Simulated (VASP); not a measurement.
A run of VASP 6.6.1:

File INCAR:

```
PREC = Accurate ; ENCUT = 520
EDIFF = 1E-6 ; ISMEAR = 0
SIGMA = 0.02 ; LREAL = False
LASPH = True ; NELM = 80
ALGO = Normal ; ISIF = 2
LWAVE = False ; LCHARG = False
LDIPOL = True ; IDIPOL = 3
DIPOL = 0.5 0.5 0.500 ; GGA = PE
IVDW = 12 ; NBANDS = 22
```

The input KPOINTS:

```
Automatic mesh
0
Gamma
  9 9 1
```

The input POSCAR:

```
Bi
1.0
    4.2796358711      0.0000000000      0.0000000000
   -2.1398179355      3.7062733833      0.0000000000
    0.0000000000      0.0000000000     29.2845192140
Bi
2
Direct
    0.3333333333      0.6666666667      0.4701726007
    0.6666666667      0.3333333333      0.5298273993
```

Potentials or basis: VASP PAW PBE potentials, release 64 (Bi_d).

Launch:

```console
$ cat potpaw_PBE.64/Bi_d/POTCAR > POTCAR
$ mpirun -np 1 vasp_std > vasp.out
```

Hardware: 1 thread of Intel(R) Xeon(R) Platinum 8488C (Sapphire Rapids), with other jobs on the host.

Task: Estimate the wall time of this run.

Result: Run time: 2.1 min on 1 thread of Intel(R) Xeon(R) Platinum 8488C (Sapphire Rapids), on a shared host, peak memory 0.55 GiB. Counts: scf iterations 21, k points 12.
